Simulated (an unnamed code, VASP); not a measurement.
## PbO2 in VASP and in the unnamed code

File INCAR:

```
SYSTEM = PbO2
PREC     = Accurate       ! precision mode
ENCUT    = 600            ! plane-wave cutoff, eV
EDIFF    = 1E-6           ! SCF threshold, eV
ISMEAR   = 0              ! smearing method
SIGMA    = 0.1            ! smearing width, eV
LREAL    = .False.        ! projectors in reciprocal space
LASPH    = .True.         ! aspherical terms in the spheres
NELM     = 80             ! most SCF steps
ALGO     = Normal         ! electronic algorithm
ISIF     = 3              ! what is computed and relaxed
LWAVE    = .False.        ! write WAVECAR
LCHARG   = .False.        ! write CHGCAR
GGA      = PE             ! functional
IBRION   = 2              ! ionic algorithm
NSW      = 90             ! ionic steps
EDIFFG   = -0.04          ! ionic threshold
```

The input KPOINTS:

```
Automatic mesh
0
Gamma
  4 4 4
  0 0 0
```

The input POSCAR:

```
PbO2
1.0
    4.9470000000      0.0000000000      0.0000000000
    0.0000000000      5.9510000000      0.0000000000
    0.0000000000      0.0000000000      5.4970000000
Pb O
4 8
Direct
    0.0000000000      0.1780000000      0.2500000000
    0.5000000000      0.3220000000      0.7500000000
    0.0000000000      0.8220000000      0.7500000000
    0.5000000000      0.6780000000      0.2500000000
    0.2760000000      0.4100000000      0.4250000000
    0.2240000000      0.0900000000      0.9250000000
    0.7760000000      0.0900000000      0.5750000000
    0.7240000000      0.4100000000      0.0750000000
    0.7240000000      0.5900000000      0.5750000000
    0.7760000000      0.9100000000      0.0750000000
    0.2240000000      0.9100000000      0.4250000000
    0.2760000000      0.5900000000      0.9250000000
```

Input for the unnamed code:

```yaml
crystal:
  lattice:
    - [4.947, 0.0, 0.0]
    - [0.0, 5.951, 0.0]
    - [0.0, 0.0, 5.497]
  atoms:
    - { symbol: Pb, position: [0.0, 0.178, 0.25] }
    - { symbol: Pb, position: [0.5, 0.322, 0.75] }
    - { symbol: Pb, position: [0.0, 0.822, 0.75] }
    - { symbol: Pb, position: [0.5, 0.678, 0.25] }
    - { symbol: O, position: [0.276, 0.41, 0.425] }
    - { symbol: O, position: [0.224, 0.09, 0.925] }
    - { symbol: O, position: [0.776, 0.09, 0.575] }
    - { symbol: O, position: [0.724, 0.41, 0.075] }
    - { symbol: O, position: [0.724, 0.59, 0.575] }
    - { symbol: O, position: [0.776, 0.91, 0.075] }
    - { symbol: O, position: [0.224, 0.91, 0.425] }
    - { symbol: O, position: [0.276, 0.59, 0.925] }
basis:
  ecutwfc: 420
kpoints:
  mp_grid: { grid: [4, 4, 4] }
hamiltonian:
  xc: pbe
scf:
  occupations: { method: gaussian, width: 0.1 }
  lower_state_search: "off"
output:
  forces: true
  stress: true
  eigenvalues: true
relax:
  adjacent_minimum: "off"
  f_tol: 0.04
  max_steps: 70
  cell: { stress_tol: 0.4 }
```

Alike in both runs: task relaxation of cell and atoms; functional PBE; k mesh 4 × 4 × 4; occupations gaussian, width 0.1 eV; no spin polarisation.

|  | VASP | unnamed code |
| --- | --- | --- |
| version | VASP 6.6.1 | unnamed code |
| potentials or method | VASP PAW PBE potentials, release 64 (Pb_d, O) | scalar-relativistic, plane waves, PAW |
| plane-wave cutoff (eV) | 600 | 420 |
| valence electrons in the cell | 104 | 104 |

```tsv
	VASP	unnamed code	unnamed code less VASP
gap on the k mesh at the Fermi level, each at its own relaxed structure (eV)	none	none	-
relaxed volume (Å³/atom)	14.37	14.36	-0.005
relaxed length of the cell vector where the two differ most in proportion (Å)	5.135	5.104	-0.0317
```

A gap of «none» marks a metal or a gap that the smearing closes.

Spin-orbit coupling is off throughout.

Time and hardware:

- unnamed code: 138 s of wall time on 1 thread of an Intel Xeon Platinum 8375C (Ice Lake), started by `dft run input.yaml --threads 1 --pin off --max-ram 2560MiB --backend cpu --events-out ev --progress --plain --runs-dir out`.

Each run was timed once on a shared host, so it is rough. The unnamed code's time covers its whole relaxation, of 8 steps. The unnamed code was a development build. These times show the scale of the cost.
